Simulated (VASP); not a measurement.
A run of VASP 6.6.1 is set up as follows.

File INCAR:

```
PREC = Accurate ; ENCUT = 520
EDIFF = 1E-7 ; ISMEAR = 0
SIGMA = 0.05 ; LREAL = False
LASPH = True ; NELM = 150
ALGO = Normal ; ISIF = 2
LWAVE = False ; LCHARG = False
ISPIN = 2 ; MAGMOM = 6.59 6.59 0 0
LORBIT = 11 ; LMAXMIX = 6
GGA = PS ; NBANDS = 34
```

KPOINTS

```
regular mesh
0
Gamma
  10 10 6
```

File POSCAR:

```
CmC
1.0
    3.4679959174      0.0000000000      0.0000000000
   -1.7339979587      3.0033725647      0.0000000000
    0.0000000000      0.0000000000      5.9634003823
Cm C
2 2
Direct
    0.0000000000      0.0000000000      0.0000000000
    0.0000000000      0.0000000000      0.5000000000
    0.3333333333      0.6666666667      0.2500000000
    0.6666666667      0.3333333333      0.7500000000
```

Potentials or basis: VASP PAW PBE potentials, release 64 (Cm, C).

Run with:

```console
$ cat potpaw_PBE.64/Cm/POTCAR potpaw_PBE.64/C/POTCAR > POTCAR
$ mpirun -np 1 vasp_std > vasp.out
```

(1) What does it give for the net moment?

(2) What does it give for the site moments?

## Answers

(1) 12.07 μB per cell.

(2) Cm +6.32; C -0.33 μB.

Caveat: the magnetic or orbital state may not be the lowest.

The PBEsol single point behind this (4 atoms in its input) needed 8.8 min (wall time) on one MPI rank of AMD EPYC 7R43 (Zen 3). The host was shared, so the time is rough.
